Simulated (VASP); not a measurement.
**InGaN2: single point with PBEsol**

The system is InGaN2.

```xyz
4
Lattice="3.3534 0.0000 0.0000 -1.6767 2.9041 0.0000 0.0000 0.0000 5.4998" Properties=species:S:1:pos:R:3 pbc="T T T"
In    0.0000    0.0000    5.4839
Ga    1.6767    0.9680    2.7275
N     1.6767    0.9680    0.8030
N     0.0000    0.0000    3.3140
```

| Property | Result |
| --- | --- |
| Program | VASP 6.6.1 |
| Task | single point |
| Functional | PBEsol |
| Potentials or basis | VASP PAW PBE potentials, release 64 (In_d, Ga_d, N) |
| Cutoff | 600 eV |
| k mesh | 12 × 12 × 6 |
| Occupations | gaussian, width 0.01 eV |
| Spin | no spin polarisation |

The pressure is -0.1 GPa, the largest force is 0.031 eV/Å and the band gap on the k mesh is 0.30 eV.

Forces on the atoms (eV/Å):
```
In   0.000  0.000  0.005
Ga   0.000  0.000 -0.027
N    0.000  0.000  0.031
N    0.000  0.000 -0.008
```

Stress tensor (GPa, compression positive):
```
-0.02  0.00  0.00
 0.00 -0.02  0.00
 0.00  0.00 -0.12
```

Levels at points of the mesh, in eV from the valence-band top:
```csv
k point,band 15,band 16,band 17,band 18,band 19,band 20,band 21,band 22
"(0.00, 0.00, 0.00)",-1.25,-0.34,0.00,0.00,0.30,3.27,7.42,9.00
"(0.50, 0.00, 0.00)",-3.98,-2.73,-2.20,-0.92,3.94,4.86,5.01,7.48
"(0.00, 0.00, 0.50)",-1.01,-1.01,-0.26,-0.26,2.54,3.18,6.48,8.49
"(0.50, 0.00, 0.50)",-2.25,-2.21,-1.68,-1.52,3.23,3.72,6.27,7.86
```

It took 3.8 min on 1 thread of Intel Xeon 8481C, on a shared host, peak memory 0.31 GiB.

Caveat: semilocal functionals underestimate gaps, and a narrow one can read as zero; the PAW data sets were made with another functional, which shifts forces and pressure a little; spin-orbit coupling is left out, which moves the levels of the heavy elements.
